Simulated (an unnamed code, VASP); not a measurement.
**One calculation of KC, two programs**

```
CELL_PARAMETERS angstrom
3.78682 -3.01963 0.00000
3.78682 3.01963 0.00000
0.00000 0.00000 3.78611
ATOMIC_POSITIONS crystal
K 0.29158 0.29158 0.00000
K 0.70842 0.70842 0.00000
C 0.89511 0.10489 0.50000
C 0.10489 0.89511 0.50000
```

Change from the starting cell: species swapped into the VIr type (Cmmm, No. 65).

Alike in both runs: functional PBE; k mesh 4 × 4 × 6; occupations gaussian, width 0.2 eV; no spin polarisation.

The unnamed code relaxed the structure, and its values are those at the end. VASP's run is a single point on that final structure, the one shown.

```csv
,VASP,unnamed code
version,VASP 6.6.1,unnamed code
potentials or method,"VASP PAW PBE potentials, release 64 (K_sv, C_h)","scalar-relativistic, plane waves, PAW"
plane-wave cutoff (eV),1300,420
valence electrons in the cell,26,26
```

The unnamed code gave:

- gap on the k mesh at the Fermi level (eV): 3.19
- least direct gap on the mesh (eV): 3.43
- pressure (GPa): 0.5
- rms of the force components (eV/Å): 0.024

Which values does VASP return?

gap on the k mesh at the Fermi level (eV): 3.19; least direct gap on the mesh (eV): 3.43; pressure (GPa): 0.6; rms of the force components (eV/Å): 0.026.

Time and hardware:

- unnamed code: 23 s of wall time on 1 thread of an Intel Xeon at 2.3 GHz, started by `dft run input.yaml --threads 1 --pin off --max-ram 2560MiB --backend cpu --events-out ev --progress --plain --runs-dir out`.

Each time is that of a single run on a shared host, so it is rough. The unnamed code's time covers its whole relaxation, of 13 steps. The unnamed code was a development build.
